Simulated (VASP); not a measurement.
# ScAl3 (Pm-3m) in VASP: single point with r2SCAN

Aim: the single point of ScAl3 with r2SCAN.

All numbers are computed with VASP 6.6.1; they aren't measurements. Logs are shortened: lines on timing, memory, paths and dates and some standing lists are left out, and cuts for length are marked.

## Step 1: The cell of the first run

Symmetry: Pm-3m, No. 221, cubic system. The conventional cell has a = 4.071 Å, b = 4.071 Å, c = 4.071 Å, α = 90.00°, β = 90.00°, γ = 90.00°. Within 3.8 Å of Sc (site symmetry m-3m) lie 12 Al at 2.88 Å. Within 3.8 Å of Al (site symmetry 4/mmm) lie 4 Sc at 2.88 Å and 8 Al at 2.88 Å.

## Step 2: Single point, r2SCAN

POSCAR

```
ScAl3
1.0
    4.0712986162      0.0000000000      0.0000000000
    0.0000000000      4.0712986162      0.0000000000
    0.0000000000      0.0000000000      4.0712986162
Sc Al
1 3
Direct
    0.0000000000      0.0000000000      0.0000000000
    0.5000000000      0.0000000000      0.5000000000
    0.0000000000      0.5000000000      0.5000000000
    0.5000000000      0.5000000000      0.0000000000
```

INCAR.step1

```
SYSTEM = ScAl3
PREC     = Accurate       ! precision mode
ENCUT    = 550            ! plane-wave cutoff, eV
ISMEAR   = 0              ! smearing method
SIGMA    = 0.1            ! smearing width, eV
LREAL    = .False.        ! projectors in reciprocal space
LASPH    = .True.         ! aspherical terms in the spheres
NELM     = 120            ! most SCF steps
NBANDS   = 18             ! bands
GGA      = PE             ! functional
ALGO     = Normal         ! electronic algorithm
EDIFF    = 1E-5           ! SCF threshold, eV
LWAVE    = .True.         ! write WAVECAR
LCHARG   = .False.        ! write CHGCAR
GGA_COMPAT= .False.
```

INCAR.step2

```
SYSTEM = ScAl3
PREC     = Accurate       ! precision mode
ENCUT    = 550            ! plane-wave cutoff, eV
EDIFF    = 1E-6           ! SCF threshold, eV
ISMEAR   = 0              ! smearing method
SIGMA    = 0.1            ! smearing width, eV
LREAL    = .False.        ! projectors in reciprocal space
LASPH    = .True.         ! aspherical terms in the spheres
NELM     = 120            ! most SCF steps
ALGO     = Normal         ! electronic algorithm
ISIF     = 2              ! what is computed and relaxed
LWAVE    = .False.        ! write WAVECAR
LCHARG   = .False.        ! write CHGCAR
METAGGA  = R2SCAN         ! meta-GGA
LMIXTAU  = .True.       
NBANDS   = 18             ! bands
ISTART   = 1            
GGA_COMPAT= .False.
```

KPOINTS

```
regular mesh
0
Gamma
  10 10 10
  0 0 0
```

Potentials or basis: VASP PAW PBE potentials, release 64 (Sc_sv, Al).

Run with:

```bash
cat potpaw_PBE.64/Sc_sv/POTCAR potpaw_PBE.64/Al/POTCAR > POTCAR
cp INCAR.step1 INCAR
mpirun -np 1 vasp_std > vasp.out
cp INCAR.step2 INCAR
mpirun -np 1 vasp_std > vasp.out
```

OUTCAR:

```text
SYSTEM = ScAl3
   PREC = Accurate
   ENCUT = 550
   EDIFF = 1E-6
   ISMEAR = 0
   LREAL = .False.
   LASPH = .True.
   NELM = 120
   ISIF = 2
   METAGGA = R2SCAN
   ISTART = 1

 ion  position               nearest neighbor table
   1  0.000  0.000  0.000-   2 2.88   3 2.88   4 2.88   2 2.88   3 2.88   3 2.88   4 2.88   3 2.88
                             2 2.88   4 2.88   2 2.88   4 2.88
   2  0.500  0.000  0.500-   1 2.88   3 2.88   4 2.88   1 2.88   4 2.88   3 2.88   4 2.88   4 2.88
                             1 2.88   3 2.88   1 2.88   3 2.88
   3  0.000  0.500  0.500-   1 2.88   2 2.88   4 2.88   1 2.88   4 2.88   1 2.88   2 2.88   1 2.88
                             2 2.88   4 2.88   4 2.88   2 2.88
   4  0.500  0.500  0.000-   1 2.88   2 2.88   3 2.88   2 2.88   3 2.88   1 2.88   2 2.88   2 2.88
                             1 2.88   3 2.88   3 2.88   1 2.88

  LATTYP: Found a simple cubic cell.
 ALAT       =     4.0712986162

  Lattice vectors:

 A1 = (   4.0712986162,   0.0000000000,   0.0000000000)
 A2 = (   0.0000000000,   4.0712986162,   0.0000000000)
 A3 = (   0.0000000000,   0.0000000000,   4.0712986162)

Analysis of symmetry for initial positions (statically):
=====================================================================
 Subroutine PRICEL returns:
 Original cell was already a primitive cell.

 Routine SETGRP: Setting up the symmetry group for a
 simple cubic supercell.

 Subroutine GETGRP returns: Found 48 space group operations
 (whereof 48 operations were pure point group operations)
 out of a pool of 48 trial point group operations.

The static configuration has the point symmetry O_h .

Analysis of symmetry for dynamics (positions and initial velocities):
=====================================================================
 Subroutine PRICEL returns:
 Original cell was already a primitive cell.

 Routine SETGRP: Setting up the symmetry group for a
 simple cubic supercell.

 Subroutine GETGRP returns: Found 48 space group operations
 (whereof 48 operations were pure point group operations)
 out of a pool of 48 trial point group operations.

The dynamic configuration has the point symmetry O_h .

 Subroutine INISYM returns: Found 48 space group operations
 (whereof 48 operations are pure point group operations),
 and found     1 'primitive' translations

----------------------------------------------------------------------------------------

                                     Primitive cell

  volume of cell :      67.4837

  direct lattice vectors                    reciprocal lattice vectors
     4.071298616  0.000000000  0.000000000     0.245621875  0.000000000  0.000000000
     0.000000000  4.071298616  0.000000000     0.000000000  0.245621875  0.000000000
     0.000000000  0.000000000  4.071298616     0.000000000  0.000000000  0.245621875

  length of vectors
     4.071298616  4.071298616  4.071298616     0.245621875  0.245621875  0.245621875

  position of ions in fractional coordinates (direct lattice)
     0.000000000  0.000000000  0.000000000
     0.500000000  0.000000000  0.500000000
     0.000000000  0.500000000  0.500000000
     0.500000000  0.500000000  0.000000000

  ion indices of the primitive-cell ions
   primitive index   ion index
                 1           1
                 2           2
                 3           3
                 4           4

----------------------------------------------------------------------------------------

 KPOINTS: regular mesh

Automatic generation of k-mesh.
 Grid dimensions read from file:
 generate k-points for:   10   10   10

 Generating k-lattice:

  Cartesian coordinates                     Fractional coordinates (reciprocal lattice)
     0.024562188  0.000000000  0.000000000     0.100000000  0.000000000  0.000000000
     0.000000000  0.024562188  0.000000000     0.000000000  0.100000000  0.000000000
     0.000000000  0.000000000  0.024562188     0.000000000  0.000000000  0.100000000

  Length of vectors
     0.024562188  0.024562188  0.024562188

  Shift w.r.t. Gamma in fractional coordinates (k-lattice)
     0.000000000  0.000000000  0.000000000

 Subroutine IBZKPT returns following result:
 ===========================================

 Found     56 irreducible k-points:

 Following reciprocal coordinates:
            Coordinates               Weight
  0.000000  0.000000  0.000000      1.000000
  0.100000  0.000000  0.000000      6.000000
  0.200000  0.000000  0.000000      6.000000
  0.300000  0.000000  0.000000      6.000000
  0.400000  0.000000  0.000000      6.000000
  0.500000  0.000000  0.000000      3.000000
[... 16 lines left out ...]
  0.200000  0.100000  0.100000     24.000000
  0.300000  0.100000  0.100000     24.000000
 [... further k-points ...]
   k-points           NKPTS =     56   k-points in BZ     NKDIM =     56   number of bands    NBANDS=     18
   number of dos      NEDOS =    301   number of ions     NIONS =      4
   total plane-waves  NPLWV =  32768
   dimension x,y,z NGX =    32 NGY =   32 NGZ =   32
   dimension x,y,z NGXF=    64 NGYF=   64 NGZF=   64
   ions per type =               1   3
   NGX,Y,Z   is equivalent  to a cutoff of  13.07, 13.07, 13.07 a.u.
   NGXF,Y,Z  is equivalent  to a cutoff of  26.13, 26.13, 26.13 a.u.
 SYSTEM =  ScAl3
   PREC   = accura    normal or accurate (medium, high low for compatibility)
   ISTART =      1    job   : 0-new  1-cont  2-samecut
   ICHARG =      0    charge: 1-file 2-atom 10-const
   ISPIN  =      1    spin polarized calculation?
   LNONCOLLINEAR =      F non collinear calculations
   LSORBIT =      F    spin-orbit coupling
   LASPH  =      T    aspherical Exc in radial PAW
   ENCUT  =  550.0 eV  40.42 Ry    6.36 a.u.   7.79  7.79  7.79*2*pi/ulx,y,z
   NELM   =    120;   NELMIN=  2; NELMDL=  0     # of ELM steps
   EDIFF  = 0.1E-05   stopping-criterion for ELM
   LREAL  =      F    real-space projection
   EDIFFG = 0.1E-04   stopping-criterion for IOM
   NSW    =      0    number of steps for IOM
   IBRION =     -1    ionic relax: 0-MD 1-quasi-New 2-CG
   NFREE  =      0    steps in history (QN), initial steepest desc. (CG)
   ISIF   =      2    stress and relaxation
   ISYM   =      2    0-nonsym 1-usesym 2-fastsym
   POTIM  = 0.5000    time-step for ionic-motion
   TEBEG  =    0.0;   TEEND  =   0.0 temperature during run
   PSTRESS=    0.0 pullay stress
   NELECT =      20.0000    total number of electrons
   NUPDOWN=      -1.0000    fix difference up-down
   EMIN   =  10.00;   EMAX   =-10.00  energy-range for DOS
   EFERMI =   0.00;   METHOD = LEGACY
   ISMEAR =     0;   SIGMA  =   0.10  broadening in eV -4-tet -1-fermi 0-gaus
   EFERMI_NEDOS =   21; number of points for ismear=-14 and -15
   IALGO  =     38    algorithm
   IMIX   =      4    mixing-type and parameters
     AMIX     =   0.40;   BMIX     =  1.00
     AMIX_MAG =   1.60;   BMIX_MAG =  1.00
  volume/ion in A,a.u.               =      16.87       113.85
  Fermi-wavevector in a.u.,A,eV,Ry     =   1.091487  2.062611 16.209215  1.191344
  Thomas-Fermi vector in A             =   2.227733
   LORBIT       =      0    0 simple, 1 ext, 2 COOP (PROOUT), +10 PAW based schemes
   METAGGA = R2SCAN    functional components
   LHFCALC =     F    Hartree Fock is set to
   AEXX    =    0.0000 exact exchange contribution
   IVDW    =     0    specifies the selected vdW correction
   LEPSILON=     F    determine dielectric tensor
   LRPA    =     F    only Hartree local field effects (RPA)
 non-spin polarized calculation
 Gauss-broadening in eV      SIGMA  =   0.10
  energy-cutoff  :      550.00
  volume of cell :       67.48
 maximum number of plane-waves:      2000
 NGX is ok and might be reduce to    32

 number of electron      20.0000003 magnetization

 Free energy of the ion-electron system (eV)
  ---------------------------------------------------
  ext. energy  EPLUGINS =         0.00000000
  ---------------------------------------------------
  free energy    TOTEN  =       -33.50917608 eV

  energy without entropy =      -33.50407590  energy(sigma->0) =      -33.50662599

 E-fermi :   7.4329     XC(G=0): -11.1734

 val. band max:        7.3720759479   @ k =   0.5000   0.1000   0.1000
 cond. band min:       7.4463541514   @ k =   0.3000   0.0000   0.0000
 fundamental gap:      0.0742782035
 Fermi energy:         7.4329439328

 k-point     1 :       0.0000    0.0000    0.0000
  band No.  band energies     occupation
      1     -43.6138      2.00000
      2     -21.3576      2.00000
      3     -21.3576      2.00000
      4     -21.3576      2.00000
      5      -3.2917      2.00000
      6       4.6871      2.00000
[... 10 lines left out ...]
     17      13.0893      0.00000
     18      13.0893      0.00000

 k-point     2 :       0.1000    0.0000    0.0000
  band No.  band energies     occupation
      1     -43.6137      2.00000
      2     -21.3612      2.00000
      3     -21.3574      2.00000
      4     -21.3574      2.00000
      5      -3.1931      2.00000
      6       3.8020      2.00000
[... 10 lines left out ...]
     17      13.1665      0.00000
     18      13.1665      0.00000

 k-point     3 :       0.2000    0.0000    0.0000
  band No.  band energies     occupation
      1     -43.6133      2.00000
      2     -21.3706      2.00000
      3     -21.3566      2.00000
      4     -21.3566      2.00000
      5      -2.9003      2.00000
      6       2.5561      2.00000
[... 10 lines left out ...]
     17      13.0149      0.00000
     18      13.3128      0.00000

 k-point     4 :       0.3000    0.0000    0.0000
  band No.  band energies     occupation
      1     -43.6128      2.00000
      2     -21.3822      2.00000
      3     -21.3557      2.00000
      4     -21.3557      2.00000
      5      -2.4241      2.00000
      6       1.3388      2.00000
[... 375 lines left out ...]
      4     -21.3604      2.00000
      5      -2.9976      2.00000
      6       3.7891      2.00000
[... 10 lines left out ...]
     17      13.3332      0.00000
     18      13.4007      0.00000

 k-point    23 :       0.2000    0.1000    0.1000
  band No.  band energies     occupation
      1     -43.6130      2.00000
      2     -21.3699      2.00000
      3     -21.3600      2.00000
      4     -21.3596      2.00000
      5      -2.7084      2.00000
      6       2.6975      2.00000
[... 10 lines left out ...]
     17      12.8459      0.00000
     18      13.1928      0.00000

 k-point    24 :       0.3000    0.1000    0.1000
  band No.  band energies     occupation
      1     -43.6126      2.00000
      2     -21.3814      2.00000
      3     -21.3590      2.00000
      4     -21.3586      2.00000
      5      -2.2384      2.00000
      6       1.5026      2.00000
[... 10 lines left out ...]
     17      12.5862      0.00000
     18      13.4596      0.00000

 [... further k-points ...]

------------------------ aborting loop because EDIFF is reached ----------------------------------------

  FORCE on cell =-STRESS in cart. coord.  units (eV):
  Direction    XX          YY          ZZ          XY          YZ          ZX
  --------------------------------------------------------------------------------------
  -------------------------------------------------------------------------------------
  Total        0.4247024      0.4247024      0.4247024      0.0000000      0.0000000      0.0000000
  in kB       10.0831549     10.0831549     10.0831549      0.0000000      0.0000000      0.0000000
  external PRESSURE =      10.0831549 kB  Pullay stress =       0.0000000 kB

 VOLUME and BASIS-vectors are now :
 -----------------------------------------------------------------------------
  energy-cutoff  :      550.00
  volume of cell :       67.48
      direct lattice vectors                 reciprocal lattice vectors
     4.071298616  0.000000000  0.000000000     0.245621875  0.000000000  0.000000000
     0.000000000  4.071298616  0.000000000     0.000000000  0.245621875  0.000000000
     0.000000000  0.000000000  4.071298616     0.000000000  0.000000000  0.245621875

 POSITION                                       TOTAL-FORCE (eV/Angst)
 -----------------------------------------------------------------------------------
      0.00000      0.00000      0.00000         0.000000      0.000000      0.000000
      2.03565      0.00000      2.03565         0.000000      0.000000      0.000000
      0.00000      2.03565      2.03565         0.000000      0.000000      0.000000
      2.03565      2.03565      0.00000         0.000000      0.000000      0.000000
 -----------------------------------------------------------------------------------
    total drift:                               -0.000000      0.000000      0.000000

  FREE ENERGIE OF THE ION-ELECTRON SYSTEM (eV)
  ---------------------------------------------------
  free  energy   TOTEN  =       -33.5091760779 eV

  energy  without entropy=      -33.5040759037  energy(sigma->0) =      -33.50662599
```

It took 2.8 min on 1 thread of Intel Xeon 8481C, shared host; peak memory 0.23 GiB.

Results:

| Quantity | Value |
| --- | --- |
| Free energy | -33.5092 eV |
| Pressure | 1.0 GPa |
| Band gap on the k mesh | zero (bands 10 and 11 overlap by 4.28 eV) |

Levels at points of the mesh, in eV from the Fermi level:
```
           k point  band 7  band 8  band 9  band 10  band 11  band 12  band 13  band 14
(0.00, 0.00, 0.00)   -2.75   -2.03   -2.03    -2.03     1.30     1.41     1.41     1.41
(0.50, 0.00, 0.00)   -1.89   -1.89   -1.62     0.98     0.98     1.24     1.33     1.79
(0.50, 0.50, 0.00)   -6.02   -4.74   -0.59    -0.59     1.19     1.52     2.33     2.81
(0.50, 0.50, 0.50)   -5.04   -4.89   -3.30    -3.30    -3.30     1.08     2.92     2.92
```

Caveat: the PAW data sets were made with another functional, which shifts forces and pressure a little.

The gap in the log of VASP goes by the Fermi energy; the results here count the filled bands.